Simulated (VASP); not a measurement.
A run of VASP 6.6.1 is set up as follows.

File INCAR:

```
PREC = Accurate
ENCUT = 520
EDIFF = 1E-6
ISMEAR = 0
SIGMA = 0.02
LREAL = F
LASPH = T
NELM = 120
ALGO = Normal
ISIF = 2
LWAVE = F
LCHARG = F
LDIPOL = T
IDIPOL = 3
DIPOL = 0.5 0.5 0.500
GGA = PE
IVDW = 12
NBANDS = 11
GGA_COMPAT = F
NELMDL = -8
```

KPOINTS

```
Automatic mesh
0
Gamma
  6 6 1
```

The input POSCAR:

```
MgSe
1.0
    4.1940000000      0.0000000000      0.0000000000
   -2.0970000000      3.6321105435      0.0000000000
    0.0000000000      0.0000000000     28.0000000000
Mg Se
1 1
Direct
    0.3333333333      0.6666666667      0.5025535714
    0.6666666667      0.3333333333      0.4974464286
```

Potentials or basis: VASP PAW PBE potentials, release 64 (Mg, Se).

Launch:

```console
$ cat potpaw_PBE.64/Mg/POTCAR potpaw_PBE.64/Se/POTCAR > POTCAR
$ mpirun -np 1 vasp_std > vasp.out
```

Q: Estimate the largest force.

A: 0.020 eV/Å.

Q: What does it give for the band gap on the k mesh?

A: 3.04 eV (least direct gap 3.46 eV).

Q: Predict the dispersion energy per atom.

A: -0.127 eV.

Forces in eV/Å, atoms in the order of the input:
```
Mg   0.000  0.000 -0.020
Se   0.000  0.000  0.020
```

The PBE+D3(BJ) single point behind this (2 atoms in its input) took 78 s of wall time on one MPI rank of Intel Xeon 8481C. The host was shared with other jobs, which can slow a run.
